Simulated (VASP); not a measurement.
Write the native input for VASP 6.6.1 that does the following.

```
Task                   : single point
Functional             : PBE
Potentials or basis    : VASP PAW PBE potentials, release 64 (Hf_pv, Si, O)
Cutoff                 : 600 eV
k mesh                 : 3 × 4 × 3
Occupations            : gaussian, width 0.15 eV
Spin                   : no spin polarisation
Dipole correction      : no
Further INCAR settings : ALGO = Normal; EDIFF = 1e-06; NBANDS = 28
```

The structure of HfSiO4 lies in POSCAR:

```
HfSiO4
1.0
    5.2918912285      0.0000000000     -0.2013170702
    0.0000000000      3.0024231100      0.0000000000
   -0.2979661264      0.0000000000      5.1979197491
Hf Si O
1 1 4
Direct
    0.0000000000      0.5000000000      0.5000000000
    0.0000000000      0.0000000000      0.0000000000
    0.8223462482      0.0000000000      0.6893815956
    0.8221684157      0.5000000000      0.1215780602
    0.1778315843      0.5000000000      0.8784219398
    0.1776537518      0.0000000000      0.3106184044
```

The cell was generated, and may not be a known phase.

These files were run (other wordings do the same):

INCAR

```
SYSTEM = HfSiO4
  ALGO = Normal
  EDIFF = 1E-6
  ENCUT = 600
  GGA = PE
  GGA_COMPAT = .FALSE.
  ISIF = 2
  ISMEAR = 0
  LASPH = .TRUE.
  LCHARG = .FALSE.
  LREAL = .FALSE.
  LWAVE = .FALSE.
  NBANDS = 28
  NELM = 120
  PREC = Accurate
  SIGMA = 0.15
```

KPOINTS

```
k-points
0
G
  3 4 3
  0 0 0
```

Potentials or basis: VASP PAW PBE potentials, release 64 (Hf_pv, Si, O).

Launch:

```console
$ cat potpaw_PBE.64/Hf_pv/POTCAR potpaw_PBE.64/Si/POTCAR potpaw_PBE.64/O/POTCAR > POTCAR
$ mpirun -np 1 vasp_std > vasp.out
```

Results of the run:

- Pressure: -1.1 GPa
- Largest force: 0.207 eV/Å
- Band gap on the k mesh: 2.82 eV (least direct gap 3.10 eV)

Caveat: the k points lie up to 0.52 Å⁻¹ apart; spin-orbit coupling is left out, which moves the levels of the heavy elements.

Wall time 39 s on 1 thread of Intel Xeon 8481C, on a shared host, peak memory 0.21 GiB.
